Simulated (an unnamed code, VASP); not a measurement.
**Ca2B3: VASP beside the unnamed code**

```
Ca B
1.0
     1.63490    0.94391    8.05924
    -1.63490    0.94391    8.05924
     0.00000   -1.88782    8.05924
Ca B
2 3
Cartesian
  0.0000 0.0000 10.0215
  0.0000 0.0000 14.1563
  0.0000 0.0000 0.0000
  0.0000 0.0000 4.0257
  0.0000 0.0000 20.1521
```

Alike in both runs: task relaxation of cell and atoms; functional PBE; k mesh 12 × 12 × 12; occupations gaussian, width 0.1 eV; no spin polarisation.

|  | VASP | unnamed code |
| --- | --- | --- |
| version | VASP 6.6.1 | unnamed code |
| potentials or method | VASP PAW PBE potentials, release 64 (Ca_sv, B) | scalar-relativistic, plane waves, PAW |
| plane-wave cutoff (eV) | 600 | 420 |
| valence electrons in the cell | 29 | 29 |

VASP gave:

| Quantity | Value |
| --- | --- |
| gap on the k mesh at the Fermi level, each at its own relaxed structure (eV) | none |
| relaxed volume (Å³/atom) | 14.95 |
| relaxed length of the cell vector where the two differ most in proportion (Å) | 8.288 |

Q: What did the unnamed code give for the same quantities?

A: gap on the k mesh at the Fermi level, each at its own relaxed structure (eV): none; relaxed volume (Å³/atom): 14.91; relaxed length of the cell vector where the two differ most in proportion (Å): 8.280.

A gap of «none» marks a metal or a gap that the smearing closes.

Time and hardware:

|  | VASP | unnamed code |
| --- | --- | --- |
| wall time | not given | 68 s |
| run on | 1 core | 1 thread |
| processor | Intel Xeon 6975P-C (Granite Rapids) | Arm Neoverse V1 |
| launch command | `mpirun -np 1 vasp_std > vasp.out` | `dft run input.yaml --threads 1 --pin off --max-ram 2560MiB --backend cpu --events-out ev --progress --plain --runs-dir out` |

Each run was timed once on a host shared with other jobs, which can slow it. The unnamed code's time covers its whole relaxation, of 4 steps. The unnamed code was a development build. These times show the scale of the cost.
